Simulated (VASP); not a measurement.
**YbH3: single point with PBE**

YbH3:

```xyz
4
Lattice="0.0000 2.5409 2.5409 2.5409 0.0000 2.5409 2.5409 2.5409 0.0000" Properties=species:S:1:pos:R:3 pbc="T T T"
Yb    0.0000    0.0000    0.0000
H     3.8114    3.8114    3.8114
H     1.2705    1.2705    1.2705
H     2.5409    2.5409    2.5409
```

* Program: VASP 6.6.1
* Task: single point
* Functional: PBE
* Potentials or basis: VASP PAW PBE potentials, release 64 (Yb, H)
* Cutoff: 600 eV
* k mesh: 7 × 7 × 7
* Occupations: gaussian, width 0.05 eV
* Spin: no spin polarisation

| Property | Result |
| --- | --- |
| Pressure | 0.0 GPa |
| Band gap on the k mesh | zero (an odd number of electrons rules out a gap without spin polarisation) |

Levels at points of the mesh, in eV from the Fermi level:
| k point | band 9 | band 10 | band 11 | band 12 | band 13 | band 14 | band 15 | band 16 | band 17 | band 18 |
| --- | --- | --- | --- | --- | --- | --- | --- | --- | --- | --- |
| (0.00, 0.00, 0.00) | -0.46 | -0.33 | -0.33 | -0.33 | 1.39 | 2.76 | 3.13 | 3.13 | 3.13 | 6.03 |

It took 85 s on 1 thread of Intel Xeon 8481C (shared host), peak memory 0.19 GiB.

Caveat: spin-orbit coupling is left out, which moves the levels of the heavy elements; an odd number of electrons without spin polarisation forces a metal; a magnetic or distorted state may lie lower. Spin polarisation is off, so any magnetic state and its effect on volume and gap are missing.
